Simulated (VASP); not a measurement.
Input of a VASP 6.6.1 run:

Contents of INCAR:

```
  ALGO = Normal
  EDIFF = 1E-8
  ENCUT = 600
  GGA = PE
  IBRION = 6
  ISIF = 3
  ISMEAR = -1
  ISPIN = 2
  LASPH = True
  LCHARG = False
  LMAXMIX = 4
  LORBIT = 11
  LREAL = False
  LWAVE = False
  MAGMOM = 4 0
  NBANDS = 20
  NELM = 150
  NFREE = 2
  NSW = 1
  POTIM = 0.015
  PREC = Accurate
  SIGMA = 0.05
```

The input KPOINTS:

```
k-points
0
Gamma
  7 7 7
```

The input POSCAR:

```
MnO
1.0
    0.0000000000      2.2239077028      2.2239077028
    2.2239077028      0.0000000000      2.2239077028
    2.2239077028      2.2239077028      0.0000000000
Mn O
1 1
Direct
    0.0000000000      0.0000000000      0.0000000000
    0.5000000000      0.5000000000      0.5000000000
```

Potentials or basis: VASP PAW PBE potentials, release 64 (Mn_pv, O).

Run with:

```console
$ cat potpaw_PBE.64/Mn_pv/POTCAR potpaw_PBE.64/O/POTCAR > POTCAR
$ mpirun -np 1 vasp_std > vasp.out
```

Question: What does it give for the elastic constants C11, C12, C44?

Answer: 85, 125, 63 GPa.

Question: What does it give for the Voigt bulk modulus?

Answer: 112 GPa.

Question: What does it give for the site moments?

Answer: Mn +4.30; O +0.19 μB.

Clamped-ion elastic tensor (GPa):
```
 85 125 125   0   0   0
125  85 125   0   0   0
125 125  85   0   0   0
  0   0   0  63   0   0
  0   0   0   0  63   0
  0   0   0   0   0  63
```

On the elastic constants: the cell is under a tension of 1.3 GPa (a pressure of −1.3 GPa), the mean of the first three numbers on OUTCAR's first "in kB" line. By the convention of its IBRION = 6 tables, VASP leaves the pressure out of the nine constants of the upper-left block (C11, C12, …, C33). The slopes of stress against strain, which give the moduli and decide stability, include it. So 1.3 GPa was taken from those nine, and the others, such as C44, are unchanged. That makes C11 85 GPa in place of 86, and the Voigt bulk modulus 112 GPa in place of 113.

Caveat: the cell is under stress, which shifts elastic constants; the elastic tensor has a negative eigenvalue, so either the cell is unstable as it stands or the mesh is too thin; a cell with one magnetic atom can't hold antiferromagnetic order, which such compounds often take.

The PBE elastic-constant run behind this (2 atoms in its input) took 12 min of wall time on one MPI rank of Intel Xeon Platinum 8488C (Sapphire Rapids). The host was shared with other jobs.
